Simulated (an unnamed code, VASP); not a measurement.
## One calculation of BN, two programs

The input POSCAR:

```
BN
1.0
    2.5821260212      0.0000000000      0.0000000000
   -1.2910630106      2.2361867302      0.0000000000
    0.0000000000      0.0000000000      4.0815125866
B N
2 2
Direct
    0.6666666667      0.3333333333      0.9997995909
    0.3333333333      0.6666666667      0.4997995909
    0.6666666667      0.3333333333      0.6252004091
    0.3333333333      0.6666666667      0.1252004091
```

INCAR.step1

```
SYSTEM = BN
ALGO = Normal
EDIFF = 1E-5
ENCUT = 1460
GGA = PE
GGA_COMPAT = .False.
ISMEAR = 0
LASPH = .True.
LCHARG = .False.
LREAL = .False.
LWAVE = .True.
NBANDS = 16
NELM = 120
PREC = Accurate
SIGMA = 0.05
```

Contents of INCAR.step2:

```
SYSTEM = BN
ALGO = Normal
EDIFF = 1E-6
ENCUT = 1460
GGA_COMPAT = .False.
ISIF = 2
ISMEAR = 0
ISTART = 1
LASPH = .True.
LCHARG = .False.
LMIXTAU = .True.
LREAL = .False.
LWAVE = .False.
METAGGA = R2SCAN
NBANDS = 16
NELM = 120
PREC = Accurate
SIGMA = 0.05
```

KPOINTS

```
k-points
0
Gamma
  12 12 6
  0 0 0
```

Input for the unnamed code:

```yaml
crystal:
  lattice:
    - [2.5821260212, 0.0, 0.0]
    - [-1.2910630106, 2.2361867302, 0.0]
    - [0.0, 0.0, 4.0815125866]
  atoms:
    - { symbol: B, position: [0.6666666667, 0.3333333333, 0.9997995909] }
    - { symbol: B, position: [0.3333333333, 0.6666666667, 0.4997995909] }
    - { symbol: "N", position: [0.6666666667, 0.3333333333, 0.6252004091] }
    - { symbol: "N", position: [0.3333333333, 0.6666666667, 0.1252004091] }
basis:
  ecutwfc: 500
kpoints:
  mp_grid: { grid: [12, 12, 6] }
hamiltonian:
  xc: r2scan
scf:
  occupations: { method: gaussian, width: 0.05 }
output:
  forces: true
  stress: true
  eigenvalues: true
```

Change from the starting cell: strain +0.015 along x and y, -0.030 along z, atoms carried along.

Alike in both runs: task single point; functional r2SCAN; k mesh 12 × 12 × 6; occupations gaussian, width 0.05 eV; no spin polarisation.

|  | VASP | unnamed code |
| --- | --- | --- |
| version | VASP 6.6.1 | unnamed code |
| potentials or method | VASP PAW PBE potentials, release 64 (B_h, N_h) | scalar-relativistic, plane waves, PAW |
| plane-wave cutoff (eV) | 1460 | 500 |
| valence electrons in the cell | 16 | 16 |

|  | VASP | unnamed code | unnamed code less VASP |
| --- | --- | --- | --- |
| gap on the k mesh at the Fermi level (eV) | 5.89 | 5.91 | +0.017 |
| least direct gap on the mesh (eV) | 8.60 | 8.61 | +0.009 |
| pressure (GPa) | 1.1 | 1.5 | +0.45 |
| traceless stress, the component that is largest in VASP (GPa) | 31.20 | 31.13 | -0.070 |
| rms of the force components (eV/Å) | 0.054 | 0.054 | +0.0003 |

VASP's potentials were made for PBE, not for r2SCAN. Atom by atom the forces differ by 0.000 eV/Å (rms over components).

How long it took:

- unnamed code: 1.4 s of wall time on 2 threads of an Intel Xeon 6975P-C (Granite Rapids), started by `dft run input.yaml --threads 2 --pin off --max-ram 5120MiB --backend cpu --events-out ev --progress --plain --runs-dir out`.

Each time is that of a single run on a shared host, so it is rough. A run may also have computed things that aren't shown. The unnamed code was a development build.
